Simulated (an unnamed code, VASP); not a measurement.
Al2OsN3: VASP beside the unnamed code

```
Al Os N
1.0
     2.78291    1.60671    2.52406
    -2.78291    1.60671    2.52406
     0.00000   -3.21343    2.52406
Al Os N
2 1 3
Direct
  0.82783 0.82783 0.82783
  0.17217 0.17217 0.17217
  0.50000 0.50000 0.50000
  0.50000 0.00000 0.50000
  0.50000 0.50000 0.00000
  0.00000 0.50000 0.50000
```

Change from the starting cell: species swapped into the Ce2Fe3Rh type (R-3m, No. 166).

Alike in both runs: functional PBE; k mesh 12 × 12 × 12; occupations gaussian, width 0.1 eV; no spin polarisation.

The unnamed code relaxed the structure, and its values are those at the end. VASP's run is a single point on that final structure, the one shown.

|  | VASP | unnamed code |
| --- | --- | --- |
| version | VASP 6.6.1 | unnamed code |
| potentials or method | VASP PAW PBE potentials, release 64 (Al, Os, N) | scalar-relativistic, plane waves, PAW |
| plane-wave cutoff (eV) | 520 | 420 |
| valence electrons in the cell | 29 | 37 |

```tsv
	VASP	unnamed code	unnamed code less VASP
gap on the k mesh at the Fermi level (eV)	none	none	-
pressure (GPa)	1.3	0.0	-1.27
rms of the force components (eV/Å)	0.005	0.003	-0.0022
```

A gap of «none» marks a metal or a gap that the smearing closes. With one functional, cell and mesh, what is left measures potentials, basis and numerics. VASP's potentials hold 29 valence electrons a cell and the unnamed code's 37, so a difference there can come from the potentials and not from the codes.

Neither program's run includes spin-orbit coupling.

How long it took:

|  | VASP | unnamed code |
| --- | --- | --- |
| wall time | not given | 69 s |
| run on | 1 core | 1 thread |
| processor | Intel Xeon 6975P-C (Granite Rapids) | Intel Xeon Platinum 8259CL (Skylake/Cascade Lake) |
| launch command | `mpirun -np 1 vasp_std > vasp.out` | `dft run input.yaml --threads 1 --pin off --max-ram 2560MiB --backend cpu --events-out ev --progress --plain --runs-dir out` |

Each time is that of a single run on a host shared with other jobs, which can slow it. The unnamed code's time covers its whole relaxation, of 3 steps. The unnamed code was a development build.
